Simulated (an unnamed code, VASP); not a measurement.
Two plane-wave programs on Ga

The input INCAR:

```
PREC     = Accurate       # precision mode
ENCUT    = 520            # plane-wave cutoff, eV
EDIFF    = 1E-6           # SCF threshold, eV
ISMEAR   = -1             # smearing method
SIGMA    = 0.05           # smearing width, eV
LREAL    = False          # projectors in reciprocal space
LASPH    = True           # aspherical terms in the spheres
NELM     = 80             # most SCF steps
ALGO     = Fast           # electronic algorithm
ISIF     = 2              # what is computed and relaxed
LWAVE    = False          # write WAVECAR
LCHARG   = False          # write CHGCAR
GGA      = PS             # functional
NBANDS   = 20             # bands
```

The input KPOINTS:

```
Automatic mesh
0
Gamma
  9 8 7
```

The input POSCAR:

```
Ga
1.0
    1.3024700000     -3.9988400000      0.0000000000
    1.4635300000      4.0541600000      0.0000000000
   -0.1174474948     -0.0023489499      3.3299294416
Ga
2
Direct
    0.1310000000      0.8690000000      0.7500000000
    0.8690000000      0.1310000000      0.2500000000
```

The input input.yaml:

```yaml
crystal:
  lattice:
    - [1.30247, -3.99884, 0.0]
    - [1.46353, 4.05416, 0.0]
    - [-0.1174474948, -0.0023489499, 3.3299294416]
  atoms:
    - { symbol: Ga, position: [0.131, 0.869, 0.75] }
    - { symbol: Ga, position: [0.869, 0.131, 0.25] }
hamiltonian:
  xc: pbesol
  pseudopotentials: { kind: paw }
kpoints:
  mp_grid: { grid: [9, 8, 7] }
  band_path:
    path:
      - [[0.0, 0.0, 0.5], [0.0, 0.0, 0.0], [-0.5, 0.5, 0.0]]
      - [[-0.5, 0.5, 0.5], [0.0, 0.0, 0.0], [0.0, -0.5, 0.0]]
      - [[0.0, -0.5, 0.5], [0.0, 0.0, 0.0], [-0.5, 0.0, 0.0]]
      - [[-0.5, 0.0, 0.5], [0.0, 0.0, 0.0]]
    npoints: 14
scf:
  occupations: { method: fermi_dirac, width: 0.05 }
  n_extra_bands: 6
output:
  forces: true
  stress: true
  eigenvalues: true
  fatbands: false
  write_density: true
  write_potential: true
  elf: true
  volumetric_format: npy
```

Alike in both runs: functional PBEsol; k mesh 9 × 8 × 7; occupations fermi-dirac, width 0.05 eV; no spin polarisation.

|  | VASP | unnamed code |
| --- | --- | --- |
| version | VASP 6.6.1 | unnamed code |
| potentials or method | VASP PAW PBE potentials, release 64 (Ga_d) | unnamed-code PAW |
| plane-wave cutoff (eV) | 520 | 420 |
| valence electrons in the cell | 26 | 26 |
| task | single point | band structure |

```tsv
	VASP	unnamed code	unnamed code less VASP
gap on the k mesh at the Fermi level (eV)	none	none	-
pressure (GPa)	-1.5	-1.6	-0.06
traceless stress, the component that is largest in VASP (GPa)	1.20	1.19	-0.010
rms of the force components (eV/Å)	0.122	0.121	-0.0007
```

VASP's potentials were made for PBE, not for PBEsol. Atom by atom the forces differ by 0.001 eV/Å (rms over components). A gap of «none» marks a metal or a gap that the smearing closes.

Cost of the runs:

- unnamed code: 6.9 s of wall time on 2 threads of an AMD EPYC 7R13 (Zen 3), started by `dft run input.yaml --threads 2 --pin off --max-ram 5632MiB --backend cpu --events-out ev --progress --plain --runs-dir out`.

Each time is that of a single run on a shared host, so it is rough. A run may also have computed things that aren't shown. The unnamed code was a development build. These times show the scale of the cost.
